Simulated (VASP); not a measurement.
# C (Fmmm) in VASP: elastic constants with PBEsol

Aim: the elastic constants of C with PBEsol.

Everything below comes from runs of VASP 6.6.1. Logs are shortened: lines on timing, memory, paths and dates and some standing lists are left out, and cuts for length are marked.

**1. The cell of the first run**

Symmetry: Fmmm, No. 69, orthorhombic system. The conventional cell has a = 2.459 Å, b = 4.259 Å, c = 7.411 Å, α = 90.00°, β = 90.00°, γ = 90.00°. C (site symmetry m2m) has 3 C at 1.42 Å within 1.9 Å.

**2. Elastic constants, PBEsol**

INCAR

```
PREC = Accurate ; ENCUT = 600
EDIFF = 1E-8 ; ISMEAR = 0
SIGMA = 0.01 ; LREAL = False
LASPH = True ; NELM = 100
ALGO = Normal ; ISIF = 3
LWAVE = False ; LCHARG = True
GGA = PS ; NBANDS = 11
IBRION = 6 ; NFREE = 2
POTIM = 0.015 ; NSW = 1
```

KPOINTS

```
regular mesh
0
Gamma
  14 14 14
```

POSCAR

```
C
1.0
    0.0000000000      2.1293892724      3.7057180109
    1.2294162340      0.0000000000      3.7057180109
    1.2294162340      2.1293892724      0.0000000000
C
2
Direct
    0.1666953869      0.8333046131      0.1666953869
    0.8333046131      0.1666953869      0.8333046131
```

Potentials or basis: VASP PAW PBE potentials, release 64 (C).

Started as:

```
cat potpaw_PBE.64/C/POTCAR > POTCAR
mpirun -np 1 vasp_std > vasp.out
```

OUTCAR:

```text
PREC = Accurate
   ENCUT = 600
   EDIFF = 1E-8
   ISMEAR = 0
   LREAL = False
   LASPH = True
   NELM = 100
   ISIF = 3
   GGA = PS
   IBRION = 6
   NFREE = 2
   POTIM = 0.015
   NSW = 1

 ion  position               nearest neighbor table
   1  0.167  0.833  0.167-   2 1.42   2 1.42   2 1.42
   2  0.833  0.167  0.833-   1 1.42   1 1.42   1 1.42

  LATTYP: Found a face centered orthorhombic cell.
 ALAT       =     2.4588324680
 B/A-ratio  =     1.7320328246
 C/A-ratio  =     3.0142094341

  Lattice vectors:

 A1 = (   0.0000000000,   2.1293892724,   3.7057180109)
 A2 = (   1.2294162340,   0.0000000000,   3.7057180109)
 A3 = (   1.2294162340,   2.1293892724,   0.0000000000)

Analysis of symmetry for initial positions (statically):
=====================================================================
 Subroutine PRICEL returns:
 Original cell was already a primitive cell.

 Routine SETGRP: Setting up the symmetry group for a
 face centered orthorhombic supercell.

 Subroutine GETGRP returns: Found  8 space group operations
 (whereof  8 operations were pure point group operations)
 out of a pool of  8 trial point group operations.

The static configuration has the point symmetry D_2h.

Analysis of symmetry for dynamics (positions and initial velocities):
=====================================================================
 Subroutine PRICEL returns:
 Original cell was already a primitive cell.

 Routine SETGRP: Setting up the symmetry group for a
 face centered orthorhombic supercell.

 Subroutine GETGRP returns: Found  8 space group operations
 (whereof  8 operations were pure point group operations)
 out of a pool of  8 trial point group operations.

The dynamic configuration has the point symmetry D_2h.

 Subroutine INISYM returns: Found  8 space group operations
 (whereof  8 operations are pure point group operations),
[... 679 lines left out ...]
     11      27.3872      0.00000

 [... further k-points ...]
[... 5 lines left out ...]
  --------------------------------------------------------------------------------------
  -------------------------------------------------------------------------------------
  Total        0.0599265      0.0598162     -0.0381174      0.0000000      0.0004272      0.0000000
  in kB        4.9484935      4.9393870     -3.1475820      0.0000000      0.0352739      0.0000000
  external PRESSURE =       2.2467662 kB  Pullay stress =       0.0000000 kB
[... 17 lines left out ...]
  FREE ENERGIE OF THE ION-ELECTRON SYSTEM (eV)
  ---------------------------------------------------
  free  energy   TOTEN  =       -19.2923958931 eV

  energy  without entropy=      -19.2923958931  energy(sigma->0) =      -19.29239589

 INTERNAL STRAIN TENSORS FROM STRAINED CELLS
 ============================================

 INTERNAL STRAIN TENSOR FOR ION    1 for displacements in x,y,z  (eV/Angst):
          X           Y           Z          XY          YZ          ZX
  --------------------------------------------------------------------------------
  x     0.00000     0.00000     0.00000    13.35949     0.00000     0.00000
  y    13.53540   -13.46182    -0.14878     0.00053    -0.00016    -0.00029
  z     0.00000     0.00000     0.00000     0.00000    -0.03038     0.00000

 INTERNAL STRAIN TENSORS FROM DISPLACED ATOMS
 ============================================

 INTERNAL STRAIN TENSOR FOR ION    1 for displacements in x,y,z  (eV/Angst):
          X           Y           Z          XY          YZ          ZX
  --------------------------------------------------------------------------------
  x     0.00000     0.00000     0.00000    13.37329     0.00000     0.00000
  y    13.49177   -13.38857    -0.14372     0.00000     0.00000     0.00000
  z     0.00000     0.00000     0.00000     0.00000    -0.02906     0.00000

 INTERNAL STRAIN TENSOR FOR ION    2 for displacements in x,y,z  (eV/Angst):
          X           Y           Z          XY          YZ          ZX
  --------------------------------------------------------------------------------
  x     0.00000     0.00000     0.00000   -13.37329     0.00000     0.00000
  y   -13.49177    13.38857     0.14372     0.00000     0.00000     0.00000
  z     0.00000     0.00000     0.00000     0.00000     0.02906     0.00000

 Eigenvectors and eigenvalues of the dynamical matrix
 ----------------------------------------------------

   1 f  =   47.707906 THz   299.757613 2PiTHz 1591.364445 cm-1   197.303956 meV
             X         Y         Z           dx          dy          dz
      1.229416  0.709919  3.705718     0.000000   -0.707107   -0.000000
      1.229416  3.548860  3.705718     0.000000    0.707107    0.000000
[... 11 lines left out ...]
   4 f  =    0.000000 THz     0.000000 2PiTHz    0.000000 cm-1     0.000000 meV
             X         Y         Z           dx          dy          dz
      1.229416  0.709919  3.705718    -0.707107    0.000000    0.000000
      1.229416  3.548860  3.705718    -0.707107    0.000000    0.000000

   5 f/i=    0.000000 THz     0.000001 2PiTHz    0.000005 cm-1     0.000001 meV
             X         Y         Z           dx          dy          dz
      1.229416  0.709919  3.705718     0.000000   -0.601501    0.371748
      1.229416  3.548860  3.705718     0.000000   -0.601501    0.371748

   6 f/i=    0.000000 THz     0.000002 2PiTHz    0.000013 cm-1     0.000002 meV
             X         Y         Z           dx          dy          dz
      1.229416  0.709919  3.705718     0.000000    0.371748    0.601501
      1.229416  3.548860  3.705718     0.000000    0.371748    0.601501

--------------------------------------------------------------------------------------------------------

 ELASTIC MODULI CONTR FROM IONIC RELAXATION (kBar)
 Direction    XX          YY          ZZ          XY          YZ          ZX
 --------------------------------------------------------------------------------
 XX        -268.7594    266.7036      2.8630      0.0000      0.0000      0.0000
 YY         266.7036   -264.6636     -2.8411     -0.0000      0.0000      0.0000
 ZZ           2.8630     -2.8411     -0.0305     -0.0000      0.0000      0.0000
 XY           0.0000     -0.0000     -0.0000   -264.4708      0.0000      0.0000
 YZ           0.0000      0.0000      0.0000      0.0000     -0.0042      0.0000
 ZX           0.0000      0.0000      0.0000      0.0000      0.0000      0.0000
 --------------------------------------------------------------------------------

 TOTAL ELASTIC MODULI (kBar)
 Direction    XX          YY          ZZ          XY          YZ          ZX
 --------------------------------------------------------------------------------
 XX        9646.7301   1764.6341    -18.4225      0.0000      0.0000      0.0000
 YY        1764.6341   9646.1621    -20.9922      0.0000      0.0000      0.0000
 ZZ         -18.4225    -20.9922     54.2512      0.0000      0.0000      0.0000
 XY           0.0000      0.0000      0.0000   3933.3660      0.0000      0.0000
 YZ           0.0000      0.0000      0.0000      0.0000    -19.8386     -0.0000
 ZX           0.0000      0.0000      0.0000      0.0000     -0.0000     25.6483
 --------------------------------------------------------------------------------
```

Wall time 24 min (1 thread of AMD EPYC 9R45 (Zen 5), shared host); peak memory 0.4 GiB.

Results:

| Quantity | Value |
| --- | --- |
| Voigt bulk modulus | 254 GPa |
| Highest phonon frequency at Γ | 1591 cm⁻¹ |

Phonon frequencies in cm⁻¹ (negative: imaginary):
| q point | frequencies |
| --- | --- |
| (0.000, 0.000, 0.000) | 0 0 0 872 1590 1591 |

Elastic tensor in Voigt notation (GPa, in the Cartesian axes of the cell as first typed):
```
965 177  -2   0   0   0
177 965  -2   0   0   0
 -2  -2   5   0   0   0
  0   0   0  -2   0   0
  0   0   0   0   3   0
  0   0   0   0   0 393
```

Clamped-ion elastic tensor (GPa):
```
992 150  -2   0   0   0
150 992  -2   0   0   0
 -2  -2   5   0   0   0
  0   0   0  -2   0   0
  0   0   0   0   3   0
  0   0   0   0   0 420
```

Pressure term: the pressures along x, y and z are 0.50, 0.50 and −0.28 GPa, from OUTCAR's first "in kB" line. That line isn't among those quoted here. VASP's IBRION = 6 tables leave the pressure out of the nine constants of the upper-left block (C11, C12, …, C33). This is a convention, and it matters only for a stressed cell: the moduli and the test of stability need the slopes of stress against strain, which include it. So each of those nine had the mean of the pressures along its two axes added, and the others, such as C44, are unchanged. For a stress that isn't hydrostatic this is approximate, and the constants may still be off by about 0.78 GPa. The table in the OUTCAR excerpt is as VASP printed it.

Caveat: the elastic tensor has a negative eigenvalue, so either the cell is unstable as it stands or the mesh is too thin; this functional lacks dispersion, which binds layers or chains, so the pressure and a relaxed spacing across them are unreliable; the PAW data sets were made with another functional, which shifts forces and pressure a little.
